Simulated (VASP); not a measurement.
# HfH3 in VASP: further runs, part 2 of 2

VASP 6.6.1. The steps go on from the part before.

## Step 3: Single point, PBEsol

Input file INCAR:

```
PREC = Accurate
ENCUT = 520
EDIFF = 1E-6
ISMEAR = -1
SIGMA = 0.15
LREAL = F
LASPH = T
NELM = 60
ALGO = Normal
ISIF = 2
LWAVE = F
LCHARG = F
GGA = PS
NBANDS = 14
```

Input file KPOINTS:

```
Automatic mesh
0
Gamma
  16 16 16
```

Input file POSCAR:

```
HfH3
1.0
   -1.5493147200      1.5189744000      3.0340320000
    1.5189744000     -1.5493147200      3.0340320000
    1.5340496000      1.5340496000     -3.0492971200
Hf H
1 3
Direct
    0.0000000000      0.0000000000      0.0000000000
    0.7500000000      0.2500000000      0.5000000000
    0.2500000000      0.7500000000      0.5000000000
    0.5000000000      0.5000000000      0.0000000000
```

Potentials or basis: VASP PAW PBE potentials, release 64 (Hf_pv, H).

On the command line:

```sh
> cat potpaw_PBE.64/Hf_pv/POTCAR potpaw_PBE.64/H/POTCAR > POTCAR
> mpirun -np 1 vasp_std > vasp.out
```

OUTCAR:

```text
PREC = Accurate
   ENCUT = 520
   EDIFF = 1E-6
   ISMEAR = -1
   LREAL = F
   LASPH = T
   NELM = 60
   ISIF = 2
   GGA = PS

 ion  position               nearest neighbor table
   1  0.000  0.000  0.000-   2 2.14   3 2.14   2 2.14   3 2.14   4 2.15   4 2.15   3 2.16   2 2.16
                             3 2.16   2 2.16   4 2.17   4 2.17
   2  0.750  0.250  0.500-   1 2.14   1 2.14   1 2.16   1 2.16
   3  0.250  0.750  0.500-   1 2.14   1 2.14   1 2.16   1 2.16
   4  0.500  0.500  0.000-   1 2.15   1 2.15   1 2.17   1 2.17

  Warning from LATTYP: Got some problem with cell dimensions!
  Tried to take original basis but could not verify dimensions!
  LATTYP: Found a base centered monoclinic cell.
 ALAT       =     4.2961482891
 B/A-ratio  =     1.0100247465
 C/A-ratio  =     0.8595122622
 COS(beta)  =    -0.5700764270

  Lattice vectors:

 A1 = (  -3.0530240000,   0.0152651200,   0.0152651200)
 A2 = (   0.0152651200,  -3.0530240000,   0.0152651200)
 A3 = (   1.5037092800,   1.5037092800,   3.0187668800)

Analysis of symmetry for initial positions (statically):
=====================================================================
 Subroutine PRICEL returns:
 Original cell was already a primitive cell.

 Routine SETGRP: Setting up the symmetry group for a
 base centered monoclinic supercell.

 Subroutine GETGRP returns: Found  4 space group operations
 (whereof  4 operations were pure point group operations)
 out of a pool of  4 trial point group operations.

The static configuration has the point symmetry C_2h.

Analysis of symmetry for dynamics (positions and initial velocities):
=====================================================================
 Subroutine PRICEL returns:
 Original cell was already a primitive cell.

 Routine SETGRP: Setting up the symmetry group for a
 base centered monoclinic supercell.

 Subroutine GETGRP returns: Found  4 space group operations
 (whereof  4 operations were pure point group operations)
 out of a pool of  4 trial point group operations.

[... 134 lines left out ...]
   LRPA    =     F    only Hartree local field effects (RPA)
 non-spin polarized calculation
  energy-cutoff  :      520.00
  volume of cell :       28.28
 maximum number of plane-waves:       776
   NGX = 13   NGY = 13   NGZ = 13

 number of electron      12.9999999 magnetization

 Free energy of the ion-electron system (eV)
  ---------------------------------------------------
  ext. energy  EPLUGINS =         0.00000000
  ---------------------------------------------------
  free energy    TOTEN  =       -21.61245407 eV

  energy without entropy =      -21.54803102  energy(sigma->0) =      -21.58024255

 E-fermi :   5.7145     XC(G=0): -11.6701

 val. band max:        5.7101035012   @ k =   0.3750   0.2500   0.4375
 cond. band min:       5.7233495846   @ k =   0.3750   0.2500   0.0000
 fundamental gap:      0.0132460834
 Fermi energy:         5.7145021417

 k-point     1 :       0.0000    0.0000    0.0000
  band No.  band energies     occupation
      1     -25.9745      2.00000
      2     -25.5619      2.00000
      3     -25.5539      2.00000
      4      -6.6869      2.00000
      5       1.8629      2.00000
      6       3.6720      2.00000
      7       5.0919      1.96897
      8       6.4812      0.01198
      9       6.5266      0.00887
     10       9.8276      0.00000
     11      12.2076      0.00000
     12      12.3018      0.00000
     13      17.6159      0.00000
     14      17.8995      0.00000
[... 377 lines left out ...]
      1     -25.9731      2.00000
      2     -25.5839      2.00000
      3     -25.5829      2.00000
      4      -6.5178      2.00000
      5       1.9858      2.00000
      6       3.8103      1.99999
      7       4.0771      1.99996
      8       6.3685      0.02523
      9       7.6248      0.00001
     10       9.3084      0.00000
     11      11.8262      0.00000
     12      12.7403      0.00000
     13      17.6078      0.00000
     14      18.2192      0.00000

 [... further k-points ...]

------------------------ aborting loop because EDIFF is reached ----------------------------------------

  FORCE on cell =-STRESS in cart. coord.  units (eV):
  Direction    XX          YY          ZZ          XY          YZ          ZX
  --------------------------------------------------------------------------------------
  -------------------------------------------------------------------------------------
  Total       -0.5840418     -0.5840418     -1.3525236      0.0909338      0.0882632      0.0882631
  in kB      -33.0907482    -33.0907482    -76.6315353      5.1521441      5.0008306      5.0008274
  external PRESSURE =     -47.6043439 kB  Pullay stress =       0.0000000 kB

 VOLUME and BASIS-vectors are now :
 -----------------------------------------------------------------------------
  energy-cutoff  :      520.00
  volume of cell :       28.28
      direct lattice vectors                 reciprocal lattice vectors
    -1.549314720  1.518974400  3.034032000     0.002474201  0.328388729  0.166451522
     1.518974400 -1.549314720  3.034032000     0.328388729  0.002474201  0.166451522
     1.534049600  1.534049600 -3.049297120     0.329206594  0.329206594  0.003292066

 POSITION                                       TOTAL-FORCE (eV/Angst)
 -----------------------------------------------------------------------------------
      0.00000      0.00000      0.00000        -0.000000     -0.000000      0.000000
     -0.01522      1.51893      1.50938        -0.002535      0.002535     -0.000000
      1.51893     -0.01522      1.50938         0.002535     -0.002535      0.000000
     -0.01517     -0.01517      3.03403         0.000000     -0.000000      0.000000
 -----------------------------------------------------------------------------------
    total drift:                                0.000000     -0.000000      0.000000

  FREE ENERGIE OF THE ION-ELECTRON SYSTEM (eV)
  ---------------------------------------------------
  free  energy   TOTEN  =       -21.6124540685 eV

  energy  without entropy=      -21.5480310224  energy(sigma->0) =      -21.58024255
```

OSZICAR:

```text
N       E                     dE             d eps       ncg     rms          rms(c)
DAV:   1     0.163075656126E+02    0.16308E+02   -0.64979E+03 30784   0.826E+02
DAV:   2    -0.219929737859E+02   -0.38301E+02   -0.36440E+02 39100   0.184E+02
DAV:   3    -0.229641071465E+02   -0.97113E+00   -0.96696E+00 37848   0.207E+01
DAV:   4    -0.229677532238E+02   -0.36461E-02   -0.36456E-02 36412   0.155E+00
DAV:   5    -0.229677749416E+02   -0.21718E-04   -0.21717E-04 38134   0.103E-01    0.439E+01
DAV:   6    -0.218208238946E+02    0.11470E+01   -0.81857E-01 34410   0.668E+00    0.289E+01
DAV:   7    -0.216704763999E+02    0.15035E+00   -0.96761E-01 39162   0.703E+00    0.529E+00
DAV:   8    -0.216155068444E+02    0.54970E-01   -0.22731E-01 33636   0.343E+00    0.829E-01
DAV:   9    -0.216124263383E+02    0.30805E-02   -0.15531E-02 39276   0.955E-01    0.198E-01
DAV:  10    -0.216124503698E+02   -0.24032E-04   -0.68029E-04 36678   0.189E-01    0.228E-01
DAV:  11    -0.216124560635E+02   -0.56936E-05   -0.26226E-05 38488   0.375E-02    0.490E-02
DAV:  12    -0.216124539850E+02    0.20785E-05   -0.33093E-06 35652   0.139E-02    0.116E-02
DAV:  13    -0.216124540685E+02   -0.83481E-07   -0.22950E-07 25716   0.364E-03
   1 F= -.21612454E+02 E0= -.21580243E+02  d E =-.644230E-01
```

Wall time 4.4 min (1 thread of AMD EPYC 9R45 (Zen 5), shared host); peak memory 0.49 GiB.

What came out:

- Free energy: -21.6125 eV
- Pressure: -4.8 GPa
- Largest force: 0.004 eV/Å
- Band gap on the k mesh: zero (an odd number of electrons rules out a gap without spin polarisation)

Forces on the atoms (eV/Å):
```
Hf   0.000  0.000  0.000
H   -0.003  0.003  0.000
H    0.003 -0.003  0.000
H    0.000  0.000  0.000
```

Stress tensor (GPa, compression positive):
```
-3.31  0.52  0.50
 0.52 -3.31  0.50
 0.50  0.50 -7.66
```

Caveat: the cell stands under tension; the PAW data sets were made with another functional, which shifts forces and pressure a little; spin-orbit coupling is left out, which moves the levels of the heavy elements; an odd number of electrons without spin polarisation forces a metal; a magnetic or distorted state may lie lower.

## Step 4: Single point, PBEsol

Edit INCAR of step 3 so:

```diff
@@ -11,4 +11,6 @@
 LWAVE = F
-LCHARG = F
+LCHARG = T
 GGA = PS
+LELF = T
+LVHAR = T
 NBANDS = 14
```

Input file KPOINTS:

```
regular mesh
0
Gamma
  16 16 16
```

Input file POSCAR:

```
HfH3
1.0
   -1.5379133600      1.5227432000      3.0340320000
    1.5227432000     -1.5379133600      3.0340320000
    1.5302808000      1.5302808000     -3.0416645600
Hf H
1 3
Direct
    0.0000000000      0.0000000000      0.0000000000
    0.7500000000      0.2500000000      0.5000000000
    0.2500000000      0.7500000000      0.5000000000
    0.5000000000      0.5000000000      0.0000000000
```

On the command line:

```sh
> cat potpaw_PBE.64/Hf_pv/POTCAR potpaw_PBE.64/H/POTCAR > POTCAR
> mpirun -np 1 vasp_std > vasp.out
```

It took 5.2 min on 1 thread of AMD EPYC 9R45 (Zen 5), shared host; peak memory 0.49 GiB.

The run converged. Its results:

* Free energy: -21.6134 eV
* Pressure: -4.8 GPa
* Band gap on the k mesh: zero (an odd number of electrons rules out a gap without spin polarisation)

Stress tensor (GPa, compression positive):
```
-3.34  0.25  0.25
 0.25 -3.34  0.25
 0.25  0.25 -7.67
```

Levels at points of the mesh, in eV from the Fermi level:
```tsv
k point	band 2	band 3	band 4	band 5	band 6	band 7	band 8	band 9	band 10	band 11
(0.00, 0.00, 0.00)	-31.28	-31.27	-12.40	-3.85	-2.04	-0.62	0.77	0.80	4.12	6.48
(0.50, 0.00, 0.00)	-31.72	-31.23	-8.31	-6.92	-2.34	-1.80	0.72	2.55	3.07	6.82
(0.50, 0.50, 0.00)	-31.81	-31.66	-7.72	-7.00	-4.67	1.01	1.21	3.34	5.33	6.34
(0.00, 0.00, 0.50)	-31.81	-31.66	-7.71	-7.05	-4.60	1.04	1.26	3.30	5.23	6.34
(0.50, 0.00, 0.50)	-31.71	-31.23	-8.31	-6.96	-2.32	-1.73	0.72	2.49	3.03	6.82
(0.50, 0.50, 0.50)	-31.31	-31.31	-8.59	-7.85	-5.13	3.56	3.63	3.66	4.49	6.11
```

Caveat: the cell stands under tension; the PAW data sets were made with another functional, which shifts forces and pressure a little; spin-orbit coupling is left out, which moves the levels of the heavy elements; an odd number of electrons without spin polarisation forces a metal; a magnetic or distorted state may lie lower.

## Step 5: Summary

```csv
cell,gap on the mesh (eV),pressure (GPa)
"a = 3.724 Å, angles 131.6, 131.6, 70.9°, 4 atoms",none,-4.8
"a = 3.730, b = 3.730, c = 3.742 Å, angles 131.8, 131.8, 71.1°, 4 atoms",none,-4.8
"a = 3.727, b = 3.727, c = 3.733 Å, angles 131.7, 131.7, 71.0°, 4 atoms",none,-4.8
```

Alike in all rows: task single point; level PBEsol; potentials or basis VASP PAW PBE potentials, release 64 (Hf_pv, H); no spin polarisation; k mesh 16 × 16 × 16; cutoff (eV) 520; smearing fermi-dirac 0.15 eV.

Caveats: the cell stands under tension; the PAW data sets were made with another functional, which shifts forces and pressure a little; spin-orbit coupling is left out, which moves the levels of the heavy elements; an odd number of electrons without spin polarisation forces a metal; a magnetic or distorted state may lie lower.

Total energies depend on the potentials used, so only differences within one code and one set of settings carry meaning.
